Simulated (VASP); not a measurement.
# AlP in VASP: a series of runs, part 2 of 2

VASP 6.6.1.

### Step 3. Single point, PBE+D3(BJ) (layers slid over each other)

INCAR

```
SYSTEM = AlP
ALGO = Normal
DIPOL = 0.5 0.5 0.367
EDIFF = 1E-6
ENCUT = 400
GGA = PE
GGA_COMPAT = .False.
IDIPOL = 3
ISIF = 2
ISMEAR = 0
IVDW = 12
LASPH = .True.
LCHARG = .True.
LDIPOL = .True.
LELF = .True.
LREAL = .False.
LVACPOTAV = .True.
LVHAR = .True.
LWAVE = .False.
NBANDS = 16
NELM = 120
NELMDL = -8
PREC = Accurate
SIGMA = 0.05
```

KPOINTS

```
k-points
0
Gamma
  9 9 1
  0 0 0
```

POSCAR

```
AlP
1.0
    3.9263056458      0.0000000000      0.0000000000
   -1.9631528229      3.4002804323      0.0000000000
    0.0000000000      0.0000000000     17.5175017991
Al P
2 2
Direct
    0.3333333333      0.6666666667      0.2573854966
    0.6666666667      0.8333333333      0.4776652456
    0.6666666667      0.3333333333      0.2568859448
    1.0000000000      0.5000000000      0.4771656938
```

Potentials or basis: VASP PAW PBE potentials, release 64 (Al, P).

On the command line:

```bash
> cat potpaw_PBE.64/Al/POTCAR potpaw_PBE.64/P/POTCAR > POTCAR
> mpirun -np 1 vasp_std > vasp.out
```

OUTCAR:

```text
SYSTEM = AlP
   EDIFF = 1E-6
   ENCUT = 400
   GGA = PE
   ISIF = 2
   ISMEAR = 0
   IVDW = 12
   LASPH = .True.
   LREAL = .False.
   NELM = 120
   NELMDL = -8
   PREC = Accurate
 IVDW          = 12

 ion  position               nearest neighbor table
   1  0.333  0.667  0.257-   3 2.27   3 2.27   3 2.27
   2  0.667  0.833  0.478-   4 2.27   4 2.27   4 2.27
   3  0.667  0.333  0.257-   1 2.27   1 2.27   1 2.27
   4  0.000  0.500  0.477-   2 2.27   2 2.27   2 2.27

  LATTYP: Found a hexagonal cell.
 ALAT       =     3.9263056458
 C/A-ratio  =     4.4615736469

  Lattice vectors:

 A1 = (   3.9263056458,   0.0000000000,   0.0000000000)
 A2 = (  -1.9631528229,   3.4002804323,   0.0000000000)
 A3 = (   0.0000000000,   0.0000000000,  17.5175017991)

Analysis of symmetry for initial positions (statically):
=====================================================================
 Subroutine PRICEL returns:
 Original cell was already a primitive cell.

 Routine SETGRP: Setting up the symmetry group for a
 hexagonal supercell.

 Subroutine GETGRP returns: Found  2 space group operations
 (whereof  2 operations were pure point group operations)
 out of a pool of 24 trial point group operations.

The static configuration has the point symmetry C_1h.

Analysis of symmetry for dynamics (positions and initial velocities):
=====================================================================
 Subroutine PRICEL returns:
 Original cell was already a primitive cell.

 Routine SETGRP: Setting up the symmetry group for a
 hexagonal supercell.

 Subroutine GETGRP returns: Found  2 space group operations
 (whereof  2 operations were pure point group operations)
 out of a pool of 24 trial point group operations.

The dynamic configuration has the point symmetry C_1h.

 Subroutine INISYM returns: Found  2 space group operations
 (whereof  2 operations are pure point group operations),
 and found     1 'primitive' translations

[... 122 lines left out ...]
   GGA     = PE    functional components
   LHFCALC =     F    Hartree Fock is set to
   AEXX    =    0.0000 exact exchange contribution
   IVDW    =    12    specifies the selected vdW correction
   LEPSILON=     F    determine dielectric tensor
   LRPA    =     F    only Hartree local field effects (RPA)
 non-spin polarized calculation
 Gauss-broadening in eV      SIGMA  =   0.05
  energy-cutoff  :      400.00
  volume of cell :      233.87
 maximum number of plane-waves:      4281
 NGX is ok and might be reduce to    28
   NGX = 13   NGY = 13   NGZ = 57

 number of electron      16.0000002 magnetization

 dipolmoment           0.000000      0.000000     -0.013318 electrons x Angstroem

 Free energy of the ion-electron system (eV)
  ---------------------------------------------------
  ext. energy  EPLUGINS =         0.00000000
  ---------------------------------------------------
  free energy    TOTEN  =       -18.63682030 eV

  energy without entropy =      -18.63682030  energy(sigma->0) =      -18.63682030

 E-fermi :  -1.3541     XC(G=0):  -4.1504

 val. band max:       -1.6104869133   @ k =   0.3333   0.3333   0.0000
 cond. band min:       0.1414793664   @ k =  -0.1111  -0.4444   0.0000
 fundamental gap:      1.7519662796
 Fermi energy:        -1.3541239344

 k-point     1 :       0.0000    0.0000    0.0000
  band No.  band energies     occupation
      1     -12.6400      2.00000
      2     -12.3841      2.00000
      3      -4.4677      2.00000
      4      -3.1245      2.00000
      5      -2.9149      2.00000
      6      -2.9066      2.00000
[... 433 lines left out ...]
      3      -7.0685      2.00000
      4      -6.8094      2.00000
      5      -5.1161      2.00000
      6      -4.9079      2.00000
[... 8 lines left out ...]
     15       4.6768      0.00000
     16       5.1636      0.00000

 [... further k-points ...]

------------------------ aborting loop because EDIFF is reached ----------------------------------------

 Edisp (eV)   -0.70514

 E8    (eV) :    -0.3011

  FORCE on cell =-STRESS in cart. coord.  units (eV):
  Direction    XX          YY          ZZ          XY          YZ          ZX
  --------------------------------------------------------------------------------------
  -------------------------------------------------------------------------------------
  Total      -0.11943    -0.24083    -0.11166     0.10514     0.30021     0.51997
  in kB      -0.81816    -1.64984    -0.76497     0.72026     2.05665     3.56222
  external pressure =       -1.08 kB  Pullay stress =        0.00 kB

 VOLUME and BASIS-vectors are now :
 -----------------------------------------------------------------------------
  energy-cutoff  :      400.00
  volume of cell :      233.87
      direct lattice vectors                 reciprocal lattice vectors
     3.926305646  0.000000000  0.000000000     0.254692347  0.147046695  0.000000000
    -1.963152823  3.400280432  0.000000000     0.000000000  0.294093390  0.000000000
     0.000000000  0.000000000 17.517501799     0.000000000  0.000000000  0.057085766

 POSITION                                       TOTAL-FORCE (eV/Angst)
 -----------------------------------------------------------------------------------
     -0.00000      2.26685      4.50875        -0.004139     -0.002389      0.088412
      0.98158      2.83357      8.36750        -0.050171     -0.028966     -0.057505
      1.96315      1.13343      4.50000        -0.130722     -0.075472     -0.064584
     -0.98158      1.70014      8.35875         0.185032      0.106828      0.033677
 -----------------------------------------------------------------------------------
    total drift:                               -0.000049     -0.000028     -0.000144

  FREE ENERGIE OF THE ION-ELECTRON SYSTEM (eV)
  ---------------------------------------------------
  free  energy   TOTEN  =       -19.3419623833 eV

  energy  without entropy=      -19.3419623833  energy(sigma->0) =      -19.34196238

 vacuum level on the upper side and lower side of the slab         3.420         3.600
```

OSZICAR:

```text
N       E                     dE             d eps       ncg     rms          rms(c)
DAV:   1     0.594182933873E+02    0.59418E+02   -0.43170E+03   800   0.582E+02
DAV:   2    -0.123679444338E+02   -0.71786E+02   -0.65041E+02  1160   0.114E+02
DAV:   3    -0.196583898234E+02   -0.72904E+01   -0.71967E+01  1104   0.382E+01
[... 16 lines left out ...]
DAV:  20    -0.186367862173E+02   -0.10736E-03   -0.71173E-06  1032   0.896E-03    0.528E-03
DAV:  21    -0.186368112694E+02   -0.25052E-04   -0.11058E-06  1000   0.374E-03    0.244E-03
DAV:  22    -0.186368183414E+02   -0.70720E-05   -0.31479E-07   864   0.196E-03    0.131E-03
DAV:  23    -0.186368201384E+02   -0.17970E-05   -0.17040E-07   856   0.142E-03    0.291E-04
DAV:  24    -0.186368203011E+02   -0.16272E-06   -0.19188E-08   888   0.688E-04
   1 F= -.19341962E+02 E0= -.19341962E+02  d E =-.266713E-14
```

Run time: 89 s. Hardware: 1 thread of Intel Xeon Platinum 8124M at 3.00GHz (Skylake/Cascade Lake), shared host; peak memory 0.31 GiB.

What came out:

- Free energy: -19.3420 eV
- Largest force: 0.216 eV/Å
- Band gap on the k mesh: 1.75 eV (least direct gap 1.81 eV)
- Dispersion energy per atom: -0.176 eV

Forces in eV/Å, atoms in the order of the input:
```
Al  -0.004 -0.002  0.088
Al  -0.050 -0.029 -0.058
P   -0.131 -0.075 -0.065
P    0.185  0.107  0.034
```

Levels at points of the mesh, in eV from the valence-band top:
| k point | band 4 | band 5 | band 6 | band 7 | band 8 | band 9 | band 10 | band 11 | band 12 | band 13 |
| --- | --- | --- | --- | --- | --- | --- | --- | --- | --- | --- |
| (0.00, 0.00, 0.00) | -1.51 | -1.30 | -1.30 | -1.14 | -1.14 | 1.89 | 2.48 | 4.19 | 4.19 | 4.23 |

Caveat: the cell differs from its parent crystal (layers slid over each other).
